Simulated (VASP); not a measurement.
A run of VASP 6.6.1 is set up as follows.

File INCAR:

```
ALGO     = Normal         # electronic algorithm
EDIFF    = 1E-6           # SCF threshold, eV
ENCUT    = 520            # plane-wave cutoff, eV
GGA      = PS             # functional
ISIF     = 2              # what is computed and relaxed
ISMEAR   = 0              # smearing method
IVDW     = 12             # dispersion correction
LASPH    = True           # aspherical terms in the spheres
LCHARG   = False          # write CHGCAR
LREAL    = False          # projectors in reciprocal space
LWAVE    = False          # write WAVECAR
NBANDS   = 16             # bands
NELM     = 60             # most SCF steps
PREC     = Accurate       # precision mode
SIGMA    = 0.03           # smearing width, eV
```

File KPOINTS:

```
k-points
0
Gamma
  12 12 8
```

File POSCAR:

```
Se
1.0
    3.8027789001      0.0000000000      0.0000000000
   -1.9013894501      3.2933031325      0.0000000000
    0.0000000000      0.0000000000      5.3657210281
Se
3
Direct
    0.1967354469      0.0000000000      0.3333333333
    0.0000000000      0.1967354469      0.6666666667
    0.8032645531      0.8032645531      0.0000000000
```

Potentials or basis: VASP PAW PBE potentials, release 64 (Se).

Launch:

```sh
$ cat potpaw_PBE.64/Se/POTCAR > POTCAR
$ mpirun -np 1 vasp_std > vasp.out
```

Question: What does it give for the pressure?

Answer: 14.8 GPa.

Question: Estimate the dispersion energy per atom.

Answer: -0.337 eV.

Question: Estimate the band gap on the k mesh.

Answer: Zero (bands 9 and 10 overlap by 0.15 eV).

Stress tensor (GPa, compression positive):
```
 9.96  0.00  0.00
 0.00  9.96  0.00
 0.00  0.00 24.60
```

Caveat: the stress differs along the axes, from 10 to 25 GPa; the PAW data sets were made with another functional, which shifts forces and pressure a little.

Timing: the PBEsol+D3(BJ) single point behind this (3 atoms in its input) took 38 s (wall time) on one MPI rank of Intel Xeon 6975P-C (Granite Rapids). The host was shared with other jobs.
